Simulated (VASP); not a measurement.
LaN:

```
La N
1.0
     0.00000    2.80238    2.80238
     2.80238    0.00000    2.80238
     2.80238    2.80238    0.00000
La N
1 1
Direct
  0.00000 0.00000 0.00000
  0.25000 0.25000 0.25000
```

Base run:

```yaml
Program: VASP 6.6.1
Functional: LDA
Potentials_or_basis: VASP PAW LDA potentials, release 64 (La, N)
Cutoff: 600 eV
k_mesh: 8 × 8 × 8
Occupations: gaussian, width 0.01 eV
Spin: no spin polarisation
```

Its results: band gap on the k mesh 1.02 eV (least direct gap 2.13 eV); pressure -4.7 GPa.

The run is repeated on the same cell with these changes: functional from LDA to r2SCAN; potentials or basis from VASP PAW LDA potentials, release 64 (La, N) to VASP PAW PBE potentials, release 64 (La, N); cutoff from 600 eV to 660 eV. What comes out?

Band gap on the k mesh 1.53 eV (least direct gap 2.51 eV); pressure -0.2 GPa.

Caveats: the structure was generated, so it needn't be the stable form of LaN; spin-orbit coupling is left out, which moves the levels of the heavy elements; the cell stands under tension (at least some runs); the PAW data sets were made with another functional, which shifts forces and pressure a little (at least some runs).

A k mesh can miss the band edges.

Wall time of the runs with 2 atoms in the input: LDA single point, 16 s on one MPI rank of Intel Xeon 8481C; r2SCAN single point, 3.3 min on one MPI rank of Intel Xeon (Emerald Rapids). Launch command: `mpirun -np 1 vasp_std > vasp.out`. Each time covers all that its run computed. The hosts were shared with other jobs, which can slow a run.
